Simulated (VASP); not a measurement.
Input of a VASP 6.6.1 run:

INCAR

```
PREC = Accurate
ENCUT = 400
EDIFF = 1E-6
ISMEAR = 0
SIGMA = 0.1
LREAL = F
LASPH = T
NELM = 120
ALGO = Normal
ISIF = 2
LWAVE = F
LCHARG = F
GGA = PE
NBANDS = 20
GGA_COMPAT = F
```

KPOINTS

```
Automatic mesh
0
Gamma
  6 6 6
```

File POSCAR:

```
Cs
1.0
    0.0000000000      4.8660700000      4.8660700000
    4.8660700000      0.0000000000      4.8660700000
    4.8660700000      4.8660700000      0.0000000000
Cs
3
Direct
    0.7500000000      0.7500000000      0.7500000000
    0.2500000000      0.2500000000      0.2500000000
    0.5000000000      0.5000000000      0.5000000000
```

Potentials or basis: VASP PAW PBE potentials, release 64 (Cs_sv).

Command:

```sh
$ cat potpaw_PBE.64/Cs_sv/POTCAR > POTCAR
$ mpirun -np 1 vasp_std > vasp.out
```

**Question.** What does it give for the pressure?

**Answer.** 1.8 GPa.

**Question.** Predict the band gap on the k mesh.

**Answer.** Zero (an odd number of electrons rules out a gap without spin polarisation).

Caveat: spin-orbit coupling is left out, which moves the levels of the heavy elements.

The PBE single point behind this (3 atoms in its input) took 40 s on one MPI rank of Intel Xeon Platinum 8259CL (Skylake/Cascade Lake). The host was shared with other jobs, which can slow a run.
